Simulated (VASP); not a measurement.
KMgF3, 5 atoms in the cell. Symmetry: Pm-3m, No. 221, cubic system. Conventional cell: a = 3.980 Å, b = 3.980 Å, c = 3.980 Å, α = 90.00°, β = 90.00°, γ = 90.00°. K (site symmetry m-3m) has 12 F at 2.81 Å and 8 Mg at 3.45 Å within 3.7 Å. Within 2.6 Å of Mg (site symmetry m-3m) lie 6 F at 1.99 Å. Within 2.6 Å of F (site symmetry 4/mmm) lie 2 Mg at 1.99 Å. 

| Quantity | Value |
| --- | --- |
| Program | VASP 6.6.1 |
| Task | single point |
| Functional | r2SCAN |
| Potentials or basis | VASP PAW PBE potentials, release 64 (K_sv, Mg, F) |
| Cutoff | 520 eV |
| k mesh | 6 × 6 × 6 |
| Occupations | fermi-dirac, width 0.02 eV |
| Spin | no spin polarisation |
| Dipole correction | no |
| Further INCAR settings | ALGO = Normal; EDIFF = 1e-06; NBANDS = 24 |

Potentials or basis: VASP PAW PBE potentials, release 64 (K_sv, Mg, F).

Launch:

```console
$ cat potpaw_PBE.64/K_sv/POTCAR potpaw_PBE.64/Mg/POTCAR potpaw_PBE.64/F/POTCAR > POTCAR
$ cp INCAR.step1 INCAR
$ mpirun -np 1 vasp_std > vasp.out
$ cp INCAR.step2 INCAR
$ mpirun -np 1 vasp_std > vasp.out
```

Hardware: 1 thread of Intel(R) Xeon(R) Platinum 8259CL CPU @ 2.50GHz (Skylake/Cascade Lake), on a shared host.

How long does it take, and how much memory?

Wall time 110 s on 1 thread of Intel(R) Xeon(R) Platinum 8259CL CPU @ 2.50GHz (Skylake/Cascade Lake) (shared host), peak memory 0.18 GiB. Counts: k points 20.
